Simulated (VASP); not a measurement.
A run of VASP 6.6.1:

The input INCAR:

```
SYSTEM = Co2Ge
PREC = Accurate
ENCUT = 600
EDIFF = 1E-6
ISMEAR = -1
SIGMA = 0.05
LREAL = .False.
LASPH = .True.
NELM = 200
ALGO = Normal
ISIF = 2
LWAVE = .False.
LCHARG = .False.
ISPIN = 2
MAGMOM = 0 0 4 4 4 4
LORBIT = 11
NUPDOWN = 16.0
LMAXMIX = 4
GGA = PS
NBANDS = 45
GGA_COMPAT = .False.
```

File KPOINTS:

```
regular mesh
0
Gamma
  7 7 5
  0 0 0
```

File POSCAR:

```
Co2Ge
1.0
    4.0052799007      0.0000000000      0.0000000000
   -2.0026399504      3.4686741433      0.0000000000
    0.0000000000      0.0000000000      5.0150490000
Ge Co
2 4
Direct
    0.6666666667      0.3333333333      0.7500000000
    0.3333333333      0.6666666667      0.2500000000
    0.3333333333      0.6666666667      0.7500000000
    0.0000000000      0.0000000000      0.0000000000
    0.0000000000      0.0000000000      0.5000000000
    0.6666666667      0.3333333333      0.2500000000
```

Potentials or basis: VASP PAW PBE potentials, release 64 (Ge_d, Co).

Launch:

```console
$ cat potpaw_PBE.64/Ge_d/POTCAR potpaw_PBE.64/Co/POTCAR > POTCAR
$ mpirun -np 1 vasp_std > vasp.out
```

Hardware: 1 thread of Oxide Virtual Turin-like Processor, on a shared host.

Problem. How long does it take, and how much memory?

Solution. Wall time 2.9 min on 1 thread of Oxide Virtual Turin-like Processor (shared host), peak memory 0.27 GiB. Counts: scf iterations 18, k points 24.
